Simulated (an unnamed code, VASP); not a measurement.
# Two plane-wave programs on SiC54

```xyz
55
Lattice="0.0000 5.3501 5.3501 5.3501 0.0000 5.3501 5.3501 5.3501 0.0000" Properties=species:S:1:pos:R:3 pbc="T T T"
C     0.0088   -0.0033   -0.0091
C     1.7861    1.7939   -0.0086
C     3.6013    3.5468   -0.0136
C     1.7631   -0.0249    1.7885
C     3.4763    1.9842    1.8731
C     5.3633    3.5468    1.7486
C     3.5617   -0.0248    3.5865
C     5.3583    1.7942    3.5637
C     7.1797    3.5254    3.5203
C     0.0161    1.7864    1.7631
C     1.7798    3.6170    1.7548
C     3.5839    5.3473    1.7658
C     1.8262    1.8301    3.5236
C     3.5948    3.6171    3.5697
C     5.4457    5.3113    3.4498
C     3.5866    1.7866    5.3336
C     5.4675    3.4550    5.2326
C     7.2504    5.3115    5.2539
C     0.0037    3.5579    3.5571
C     1.7729    5.3565    3.5769
C     3.5944    7.0909    3.5758
C     1.7927    3.5583    5.3461
C     3.3096    5.5369    5.6585
C     5.4772    7.1404    5.2227
C     3.5791    3.5339    7.1203
C     5.0411    5.5367    7.3912
C     7.1240    7.0909    7.1056
C     0.8961    0.8868    0.8828
C     2.6609    2.7305    0.8956
C     4.4770    4.4470    0.8728
C     2.6435    0.9074    2.7059
C     4.4539    2.7306    2.6889
C     6.2850    4.4253    2.6157
C     4.4670    0.8870    4.4537
C     6.2948    2.6133    4.4053
C     8.0845    4.4253    4.4147
C     0.8986    2.7044    2.6412
C     2.6764    4.4964    2.6733
C     4.4868    6.2226    2.6518
C     2.7086    2.7047    4.4512
C     4.6707    4.3330    4.2883
C     6.3682    6.2739    4.3318
C     4.4932    2.6703    6.2065
C     6.4109    4.3332    6.0291
C     8.0480    6.2228    6.2131
C     0.8966    4.4498    4.4531
C     2.6609    6.2579    4.5108
C     4.4962    7.9892    4.4384
C     2.6271    4.4136    6.2733
C     3.9788    6.1898    6.7219
C     6.2615    7.9895    6.2038
C     4.4266    4.4128    8.0724
C     6.1892    6.2580    8.0393
C     8.0514    7.9674    7.9985
Si    5.0881    5.4209    5.6113
```

Alike in both runs: task single point; functional PBE; k mesh 2 × 2 × 2; occupations gaussian, width 0.05 eV; collinear spin.

|  | VASP | unnamed code |
| --- | --- | --- |
| version | VASP 6.6.1 | unnamed code |
| potentials or method | VASP PAW PBE potentials, release 64 (C, Si) | scalar-relativistic, plane waves, PAW |
| plane-wave cutoff (eV) | 520 | 420 |
| valence electrons in the cell | 220 | 220 |

VASP gave:

```
gap on the k mesh at the Fermi level (eV) : 0.19
rms of the force components (eV/Å)        : 0.016
```

Q: What did the unnamed code give for the same quantities?

A: gap on the k mesh at the Fermi level (eV): 0.20; rms of the force components (eV/Å): 0.010.

Atom by atom the forces differ by 0.012 eV/Å (rms over components). The unnamed code's warnings: stability check not made.

The k mesh is coarse, so the values compare programs but aren't converged.

Time and hardware:

|  | VASP | unnamed code |
| --- | --- | --- |
| wall time | not given | 34 s |
| run on | 1 core | 4 threads |
| processor | virtual AMD Turin | Arm Neoverse N1 |
| launch command | `mpirun -np 1 vasp_std > vasp.out` | `dft run input.yaml --threads 4 --pin off --max-ram 10240MiB --backend cpu --events-out ev --progress --plain --runs-dir out` |

Each time is that of a single run on a host shared with other jobs, which can slow it. A run may also have computed things that aren't shown. The unnamed code was a development build. These times show the scale of the cost.
